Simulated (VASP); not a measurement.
# HgTe (P3_121) in VASP: notebook, part 2 of 2

VASP 6.6.1. Earlier steps stand in the parts before.

## 5. Single point, PBEsol+D4

This run uses another cell than the first one, of 32.61 Å³/atom.

Contents of INCAR:

```
  PREC = Accurate
  ENCUT = 500
  EDIFF = 1E-6
  ISMEAR = 0
  SIGMA = 0.01
  LREAL = False
  LASPH = True
  NELM = 120
  ALGO = Normal
  ISIF = 2
  LWAVE = False
  LCHARG = False
  GGA = PS
  IVDW = 13
  NBANDS = 36
  GGA_COMPAT = False
```

Contents of KPOINTS:

```
Automatic mesh
0
Gamma
  4 4 2
```

Contents of POSCAR:

```
HgTe
1.0
    4.6554380000      0.0000000000      0.0000000000
   -2.3277190000      4.0317270000      0.0000000000
    0.0000000000      0.0000000000     10.4231890000
Hg Te
3 3
Direct
    0.3161420000      0.3161420000      0.0000000000
    0.0000000000      0.6838580000      0.6666666667
    0.6838580000      0.0000000000      0.3333333333
    0.4855710000      0.4855710000      0.5000000000
    0.0000000000      0.5144290000      0.1666666667
    0.5144290000      0.0000000000      0.8333333333
```

Potentials or basis: VASP PAW PBE potentials, release 64 (Hg, Te).

Started as:

```bash
$ cat potpaw_PBE.64/Hg/POTCAR potpaw_PBE.64/Te/POTCAR > POTCAR
$ mpirun -np 1 vasp_std > vasp.out
```

OUTCAR:

```text
PREC = Accurate
   ENCUT = 500
   EDIFF = 1E-6
   ISMEAR = 0
   LREAL = False
   LASPH = True
   NELM = 120
   ISIF = 2
   GGA = PS
   IVDW = 13

 ion  position               nearest neighbor table
   1  0.316  0.316  0.000-   6 2.72   5 2.72   6 3.33   5 3.33   5 3.69   6 3.69
   2  0.000  0.684  0.667-   6 2.72   4 2.72   6 3.33   4 3.33   4 3.69   6 3.69
   3  0.684  0.000  0.333-   5 2.72   4 2.72   5 3.33   4 3.33   5 3.69   4 3.69
   4  0.486  0.486  0.500-   3 2.72   2 2.72   3 3.33   2 3.33   2 3.69   3 3.69
   5  0.000  0.514  0.167-   3 2.72   1 2.72   3 3.33   1 3.33   1 3.69   3 3.69
   6  0.514  0.000  0.833-   2 2.72   1 2.72   2 3.33   1 3.33   2 3.69   1 3.69

  LATTYP: Found a hexagonal cell.
 ALAT       =     4.6554380000
 C/A-ratio  =     2.2389276798

  Lattice vectors:

 A1 = (   4.6554380000,   0.0000000000,   0.0000000000)
 A2 = (  -2.3277190000,   4.0317270000,   0.0000000000)
 A3 = (   0.0000000000,   0.0000000000,  10.4231890000)

Analysis of symmetry for initial positions (statically):
=====================================================================
 Subroutine PRICEL returns:
 Original cell was already a primitive cell.

 Routine SETGRP: Setting up the symmetry group for a
 hexagonal supercell.

 Subroutine GETGRP returns: Found  6 space group operations
 (whereof  2 operations were pure point group operations)
 out of a pool of 24 trial point group operations.

The static configuration has the point symmetry C_2 .
 The point group associated with its full space group is D_3 .

Analysis of symmetry for dynamics (positions and initial velocities):
=====================================================================
 Subroutine PRICEL returns:
 Original cell was already a primitive cell.

 Routine SETGRP: Setting up the symmetry group for a
 hexagonal supercell.
[... 116 lines left out ...]
     AMIX     =   0.40;   BMIX     =  1.00
     AMIX_MAG =   1.60;   BMIX_MAG =  1.00
  volume/ion in A,a.u.               =      32.61       220.04
  Fermi-wavevector in a.u.,A,eV,Ry     =   1.065914  2.014285 15.458555  1.136172
  Thomas-Fermi vector in A             =   2.201481
   LORBIT       =      0    0 simple, 1 ext, 2 COOP (PROOUT), +10 PAW based schemes
   GGA     = PS    functional components
   LHFCALC =     F    Hartree Fock is set to
   AEXX    =    0.0000 exact exchange contribution
   IVDW    =    13    specifies the selected vdW correction
   LEPSILON=     F    determine dielectric tensor
   LRPA    =     F    only Hartree local field effects (RPA)
 non-spin polarized calculation
 Gauss-broadening in eV      SIGMA  =   0.01
  energy-cutoff  :      500.00
  volume of cell :      195.64
 maximum number of plane-waves:      5018
 NGX is ok and might be reduce to    36
   NGX = 17   NGY = 17   NGZ = 39

 number of electron      53.9999996 magnetization

 Free energy of the ion-electron system (eV)
  ---------------------------------------------------
  ext. energy  EPLUGINS =         0.00000000
  ---------------------------------------------------
  free energy    TOTEN  =       -12.72684811 eV

  energy without entropy =      -12.72684811  energy(sigma->0) =      -12.72684811

 E-fermi :   3.1933     XC(G=0):  -9.2856

 val. band max:        3.1084550728   @ k =   0.0000   0.0000   0.5000
 cond. band min:       3.6936108927   @ k =   0.0000   0.0000   0.0000
 fundamental gap:      0.5851558199
 Fermi energy:         3.1932791149

 k-point     1 :       0.0000    0.0000    0.0000
  band No.  band energies     occupation
      1      -8.8015      2.00000
      2      -7.9518      2.00000
      3      -7.9518      2.00000
      4      -4.1739      2.00000
      5      -4.1739      2.00000
      6      -3.9020      2.00000
[... 301 lines left out ...]
     35       8.4884      0.00000
     36       8.7334      0.00000

------------------------ aborting loop because EDIFF is reached ----------------------------------------

  DFT-D4 for vdW energy calculation

  Edisp (eV):   -1.40807

  FORCE on cell =-STRESS in cart. coord.  units (eV):
  Direction    XX          YY          ZZ          XY          YZ          ZX
  --------------------------------------------------------------------------------------
  -------------------------------------------------------------------------------------
  Total      -2.87176    -2.87176    -3.52572     0.00000     0.00000     0.00000
  in kB     -23.51830   -23.51830   -28.87397     0.00000     0.00000     0.00000
  external pressure =      -25.30 kB  Pullay stress =        0.00 kB

 VOLUME and BASIS-vectors are now :
 -----------------------------------------------------------------------------
  energy-cutoff  :      500.00
  volume of cell :      195.64
      direct lattice vectors                 reciprocal lattice vectors
     4.655438000  0.000000000  0.000000000     0.214802560  0.124016333  0.000000000
    -2.327719000  4.031727000  0.000000000     0.000000000  0.248032667  0.000000000
     0.000000000  0.000000000 10.423189000     0.000000000  0.000000000  0.095939928

 POSITION                                       TOTAL-FORCE (eV/Angst)
 -----------------------------------------------------------------------------------
      0.73589      1.27460      0.00000         0.009691      0.016785      0.000000
     -1.59183      2.75713      6.94879         0.009691     -0.016785      0.000000
      3.18366      0.00000      3.47440        -0.019382     -0.000000     -0.000000
      1.13027      1.95769      5.21159        -0.005954     -0.010313      0.000000
     -1.19745      2.07404      1.73720        -0.005954      0.010313      0.000000
      2.39489      0.00000      8.68599         0.011909      0.000000      0.000000
 -----------------------------------------------------------------------------------
    total drift:                                0.000000      0.000003      0.000000

  FREE ENERGIE OF THE ION-ELECTRON SYSTEM (eV)
  ---------------------------------------------------
  free  energy   TOTEN  =       -14.1349205415 eV

  energy  without entropy=      -14.1349205415  energy(sigma->0) =      -14.13492054
```

stdout:

```text
POSCAR found type information on POSCAR HgTe
 POSCAR found :  2 types and       6 ions
 scaLAPACK will be used
 -----------------------------------------------------------------------------
|                                                                             |
|                                                                             |
|     You enforced a specific xc type in the INCAR file but a different       |
|     I HOPE YOU KNOW WHAT YOU ARE DOING!                                     |
|                                                                             |
 -----------------------------------------------------------------------------

 LDA part: xc-table for (Slater+PW92), standard interpolation
 POSCAR, INCAR and KPOINTS ok, starting setup
 FFT: planning ... GRIDC
 FFT: planning ... GRID_SOFT
 FFT: planning ... GRID
 WAVECAR not read
 entering main loop
```

Wall time 41 s (1 thread of Intel Xeon 8481C, shared host); peak memory 0.32 GiB.

What came out:

- Free energy: -14.1349 eV
- Pressure: -2.5 GPa
- Largest force: 0.019 eV/Å
- Band gap on the k mesh: 0.59 eV (least direct gap 0.77 eV)
- Dispersion energy per atom: -0.235 eV

Forces in eV/Å, atoms in the order of the input:
```
Hg   0.010  0.017  0.000
Hg   0.010 -0.017  0.000
Hg  -0.019  0.000  0.000
Te  -0.006 -0.010  0.000
Te  -0.006  0.010  0.000
Te   0.012  0.000  0.000
```

Stress tensor (GPa, compression positive):
```
-2.35  0.00  0.00
 0.00 -2.35  0.00
 0.00  0.00 -2.89
```

Levels at points of the mesh, in eV from the valence-band top:
| k point | band 24 | band 25 | band 26 | band 27 | band 28 | band 29 | band 30 | band 31 |
| --- | --- | --- | --- | --- | --- | --- | --- | --- |
| (0.00, 0.00, 0.00) | -1.24 | -0.20 | -0.18 | -0.18 | 0.59 | 2.12 | 2.12 | 3.04 |
| (0.50, 0.00, 0.00) | -2.03 | -1.34 | -1.06 | -0.89 | 0.68 | 1.52 | 1.74 | 2.53 |
| (0.00, 0.00, 0.50) | -1.28 | -0.28 | -0.28 | 0.00 | 1.41 | 1.41 | 2.04 | 2.62 |
| (0.50, 0.00, 0.50) | -2.04 | -1.93 | -1.07 | -0.80 | 0.96 | 1.56 | 2.30 | 2.59 |

Caveat: the PAW data sets were made with another functional, which shifts forces and pressure a little; spin-orbit coupling is left out, which moves the levels of the heavy elements. A k mesh can miss the band edges.

## 6. The runs side by side

| cell | gap on the mesh (eV) | pressure (GPa) | largest force (eV/Å) |
| --- | --- | --- | --- |
| a = 4.528, b = 4.528, c = 10.137 Å, angles 90.0, 90.0, 120.0°, 6 atoms | 0.59 | 1.3 | 0.64 |
| a = 4.776, b = 4.776, c = 10.694 Å, angles 90.0, 90.0, 120.0°, 6 atoms | 0.48 | -4.8 | 0.43 |
| a = 4.593, b = 4.593, c = 10.282 Å, angles 90.0, 90.0, 120.0°, 6 atoms | 0.64 | -0.8 | 0.30 |
| a = 4.655, b = 4.655, c = 10.423 Å, angles 90.0, 90.0, 120.0°, 6 atoms | 0.59 | -2.5 | 0.02 |

Alike in all rows: task single point; level PBEsol+D4; potentials or basis VASP PAW PBE potentials, release 64 (Hg, Te); no spin polarisation; k mesh 4 × 4 × 2; cutoff (eV) 500; smearing gaussian 0.01 eV.

Caveats: the PAW data sets were made with another functional, which shifts forces and pressure a little; spin-orbit coupling is left out, which moves the levels of the heavy elements; the cell stands under tension (at least some runs).

Absolute energies hang on the potentials; compare differences alone.
